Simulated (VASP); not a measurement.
A run of VASP 6.6.1 is set up as follows.

INCAR

```
ALGO = Normal
EDIFF = 1E-7
ENCUT = 520
GGA = PE
ISIF = 2
ISMEAR = 0
KPAR = 2
LASPH = True
LCHARG = True
LREAL = Auto
LVHAR = True
LWAVE = False
NBANDS = 238
NCORE = 2
NELM = 60
PREC = Accurate
SIGMA = 0.01
```

Contents of KPOINTS:

```
Automatic mesh
0
Gamma
  2 2 2
  0.5 0.5 0.5
```

Contents of POSCAR:

```
SnO2
1.0
   -4.7892441572      5.8241797358      5.3055797788
   -4.7892441572     -5.8241797358     -5.3055797788
    4.7892441572     -5.8241797358      5.3055797788
Sn O
16 32
Direct
    0.6250000000      0.9174158539      0.0424158539
    0.1250000000      0.9174158539      0.5424158539
    0.1250000000      0.4174158539      0.0424158539
    0.6250000000      0.4174158539      0.5424158539
    0.1250000000      0.5825841461      0.7075841461
    0.6250000000      0.5825841461      0.2075841461
    0.6250000000      0.0825841461      0.7075841461
    0.1250000000      0.0825841461      0.2075841461
    0.3750000000      0.0825841461      0.9575841461
    0.8750000000      0.0825841461      0.4575841461
    0.8750000000      0.5825841461      0.9575841461
    0.3750000000      0.5825841461      0.4575841461
    0.3750000000      0.9174158539      0.2924158539
    0.8750000000      0.9174158539      0.7924158539
    0.8750000000      0.4174158539      0.2924158539
    0.3750000000      0.4174158539      0.7924158539
    0.1740172964      0.8313977876      0.7355526699
    0.6740172964      0.8313977876      0.2355526699
    0.6740172964      0.3313977876      0.7355526699
    0.1740172964      0.3313977876      0.2355526699
    0.8458451178      0.9384646265      0.0144473301
    0.3458451178      0.9384646265      0.5144473301
    0.3458451178      0.4384646265      0.0144473301
    0.8458451178      0.4384646265      0.5144473301
    0.4041548822      0.6686022124      0.8426195087
    0.9041548822      0.6686022124      0.3426195087
    0.9041548822      0.1686022124      0.8426195087
    0.4041548822      0.1686022124      0.3426195087
    0.5759827036      0.0615353735      0.9073804913
    0.0759827036      0.0615353735      0.4073804913
    0.0759827036      0.5615353735      0.9073804913
    0.5759827036      0.5615353735      0.4073804913
    0.4240172964      0.9384646265      0.0926195087
    0.9240172964      0.9384646265      0.5926195087
    0.9240172964      0.4384646265      0.0926195087
    0.4240172964      0.4384646265      0.5926195087
    0.5958451178      0.3313977876      0.1573804913
    0.0958451178      0.3313977876      0.6573804913
    0.0958451178      0.8313977876      0.1573804913
    0.5958451178      0.8313977876      0.6573804913
    0.1541548822      0.0615353735      0.9855526699
    0.6541548822      0.0615353735      0.4855526699
    0.6541548822      0.5615353735      0.9855526699
    0.1541548822      0.5615353735      0.4855526699
    0.8259827036      0.1686022124      0.2644473301
    0.3259827036      0.1686022124      0.7644473301
    0.3259827036      0.6686022124      0.2644473301
    0.8259827036      0.6686022124      0.7644473301
```

Potentials or basis: VASP PAW PBE potentials, release 64 (Sn_d, O).

Launch:

```sh
$ cat potpaw_PBE.64/Sn_d/POTCAR potpaw_PBE.64/O/POTCAR > POTCAR
$ mpirun -np 4 vasp_std > vasp.out
```

**Question.** Estimate the pressure.

**Answer.** 0.6 GPa.

**Question.** What does it give for the band gap on the k mesh?

**Answer.** 2.12 eV.

**Question.** Predict the largest force.

**Answer.** 0.023 eV/Å.

Stress tensor (GPa, compression positive):
```
0.56 0.00 0.00
0.00 0.58 0.00
0.00 0.00 0.67
```

Caveat: spin-orbit coupling is left out, which moves the levels of the heavy elements; a shifted mesh leaves out Γ, where band edges can lie. A k mesh can miss the band edges.

Run time: the PBE single point behind this (48 atoms in its input) took 13 min of wall time on 4 MPI ranks of virtual AMD Turin. The host was shared, so the time is rough.
